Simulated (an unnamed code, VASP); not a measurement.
**TiSb2Se2: VASP beside the unnamed code**

```xyz
5
Lattice="3.6714 0.0000 0.0000 -1.8357 3.1795 0.0000 0.0000 0.0000 11.1164" Properties=species:S:1:pos:R:3 pbc="T T T"
Ti    0.0000    0.0000    0.0000
Sb    0.0000    2.1197    6.5559
Sb    1.8357    1.0598    4.5605
Se    0.0000    2.1197    1.5056
Se    1.8357    1.0598    9.6108
```

Change from the starting cell: species swapped into the CaAl2Ge2 type (P-3m1, No. 164).

Alike in both runs: functional PBE; k mesh 6 × 6 × 2; occupations gaussian, width 0.1 eV; collinear spin.

The unnamed code relaxed the structure, and its values are those at the end. VASP's run is a single point on that final structure, the one shown.

```csv
,VASP,unnamed code
version,VASP 6.6.1,unnamed code
potentials or method,"VASP PAW PBE potentials, release 64 (Ti_sv, Sb, Se)","scalar-relativistic, plane waves, PAW"
plane-wave cutoff (eV),520,420
valence electrons in the cell,34,74
```

```csv
,VASP,unnamed code,unnamed code less VASP
gap on the k mesh at the Fermi level (eV),none,none,-
pressure (GPa),0.1,0.0,-0.07
rms of the force components (eV/Å),0.025,0.003,-0.0216
net moment per atom (μB),0.00,0.00,-0.001
```

A gap of «none» marks a metal or a gap that the smearing closes. VASP's potentials hold 34 valence electrons a cell and the unnamed code's 74, so a difference there can come from the potentials and not from the codes. The unnamed code's warnings: cell relax basis refresh, seeded moment not kept.

Spin-orbit coupling is off throughout.

Time and hardware:

- unnamed code: 14 min of wall time on 1 thread of an Intel Xeon at 2.5 GHz (Skylake/Cascade Lake), started by `dft run input.yaml --threads 1 --pin off --max-ram 2560MiB --backend cpu --events-out ev --progress --plain --runs-dir out`.

Each time is that of a single run on a host shared with other jobs, which can slow it. The unnamed code's time covers its whole relaxation, of 23 steps. The unnamed code was a development build. These times show the scale of the cost.
